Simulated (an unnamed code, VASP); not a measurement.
## OsBr3: VASP beside the unnamed code

The input INCAR:

```
PREC = Accurate
ENCUT = 520
EDIFF = 1E-6
ISMEAR = 0
SIGMA = 0.05
LREAL = False
LASPH = True
NELM = 150
ALGO = Normal
ISIF = 2
LWAVE = False
LCHARG = False
ISPIN = 2
MAGMOM = 2.62 0.17 0.17 0.17
LORBIT = 11
LMAXMIX = 4
LDAU = True
LDAUTYPE = 2
LDAUL = 2 -1
LDAUU = 2 0
LDAUJ = 0 0
LDAUPRINT = 1
GGA = PE
NBANDS = 26
```

Contents of KPOINTS:

```
regular mesh
0
Gamma
  6 6 6
```

POSCAR

```
OsBr3
1.0
    5.2121646746      0.0000000000      0.0000000000
    0.0000000000      5.2121646746      0.0000000000
    0.0000000000      0.0000000000      5.2121646746
Os Br
1 3
Direct
    0.0000000000      0.0000000000      0.0000000000
    0.5000000000      0.0000000000      0.0000000000
    0.0000000000      0.0000000000      0.5000000000
    0.0000000000      0.5000000000      0.0000000000
```

Input for the unnamed code:

```yaml
crystal:
  lattice:
    - [5.2121646746, 0.0, 0.0]
    - [0.0, 5.2121646746, 0.0]
    - [0.0, 0.0, 5.2121646746]
  atoms:
    - { symbol: Os, position: [0.0, 0.0, 0.0], spin: 2.53 }
    - { symbol: Br, position: [0.5, 0.0, 0.0] }
    - { symbol: Br, position: [0.0, 0.0, 0.5] }
    - { symbol: Br, position: [0.0, 0.5, 0.0] }
basis:
  ecutwfc: 420
  ecutrho_ratio: 4
kpoints:
  mp_grid: { grid: [6, 6, 6] }
hamiltonian:
  xc: pbe
  hubbard:
    sites:
      - { species: Os, l: d, u_eff: 2.0, starting_ns: start.occupation_matrices }
    ns_hold: { iters: 6 }
scf:
  occupations: { method: gaussian, width: 0.05 }
  lower_state_search: "off"
output:
  forces: true
  stress: true
  eigenvalues: true
  populations: true
  hubbard: { sites: [{ species: Os, l: d }] }
magnetization:
  spin_polarized: true
```

Alike in both runs: task single point; functional PBE; k mesh 6 × 6 × 6; occupations gaussian, width 0.05 eV; collinear spin; Hubbard terms Os d U = 2.0 eV.

```csv
,VASP,unnamed code
version,VASP 6.6.1,unnamed code
potentials or method,"VASP PAW PBE potentials, release 64 (Os, Br)","scalar-relativistic, plane waves, PAW"
plane-wave cutoff (eV),520,420
valence electrons in the cell,29,37
```

The unnamed code gave:

```
gap on the k mesh at the Fermi level (eV)                     : none
pressure (GPa)                                                : -0.6
net moment per atom (μB)                                      : 0.87
size of the moment on the site where the two differ most (μB) : 2.38
```

Question: Which values does VASP return?

Answer: gap on the k mesh at the Fermi level (eV): none; pressure (GPa): -0.6; net moment per atom (μB): 0.87; size of the moment on the site where the two differ most (μB): 3.07.

Site moments also hang on the region over which each program counts them. The programs project onto different local orbitals, so the same U acts differently, and such runs can settle in different states. A gap of «none» marks a metal or a gap that the smearing closes. VASP's potentials hold 29 valence electrons a cell and the unnamed code's 37, so a difference there can come from the potentials and not from the codes. The unnamed code's warnings: filled band counts differ across k points.

Neither program's run includes spin-orbit coupling.

Run times:

- unnamed code: 7.2 s of wall time on 2 threads of an Arm Neoverse V2, started by `dft run input.yaml --threads 2 --pin off --max-ram 2662MiB --backend cpu --events-out ev --progress --plain --runs-dir out`.

Each run was timed once on a shared host, so it is rough. A time includes anything else that the run computed. The unnamed code was a development build.
